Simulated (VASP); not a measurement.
TiTe2, 3 atoms in the cell. The structure is trigonal, space group P-3m1 (No. 164). Conventional cell: a = 3.628 Å, b = 3.628 Å, c = 6.236 Å, α = 90.00°, β = 90.00°, γ = 120.00°. Within 3.7 Å of Ti (site symmetry -3m) lie 6 Te at 2.71 Å and 6 Ti at 3.63 Å. Te (site symmetry 3m) has 3 Ti at 2.71 Å and 9 Te at 3.50 to 3.63 Å within 3.7 Å. 

- Program: VASP 6.6.1
- Task: relaxation of shape and atoms at fixed volume
- Functional: PBE
- Dispersion: D3(BJ)
- Potentials or basis: VASP PAW PBE potentials, release 64 (Ti_sv, Te)
- Cutoff: 500 eV
- k mesh: 15 × 15 × 8
- Occupations: gaussian, width 0.1 eV
- Spin: no spin polarisation
- Dipole correction: no
- Further INCAR settings: ALGO = Normal; EDIFF = 1e-07; IBRION = 2; EDIFFG = -0.01; NSW = 50; ISIF = 4

Potentials or basis: VASP PAW PBE potentials, release 64 (Ti_sv, Te).

Run with:

```console
$ cat potpaw_PBE.64/Ti_sv/POTCAR potpaw_PBE.64/Te/POTCAR > POTCAR
$ mpirun -np 1 vasp_std > vasp.out
```

Hardware: 1 thread of Oxide Virtual Turin-like Processor, with other jobs on the host.

How long does it take, and how much memory?

It took 15 min on 1 thread of Oxide Virtual Turin-like Processor, on a shared host, peak memory 0.34 GiB. Counts: scf iterations 47, k points 192, ion steps 5.
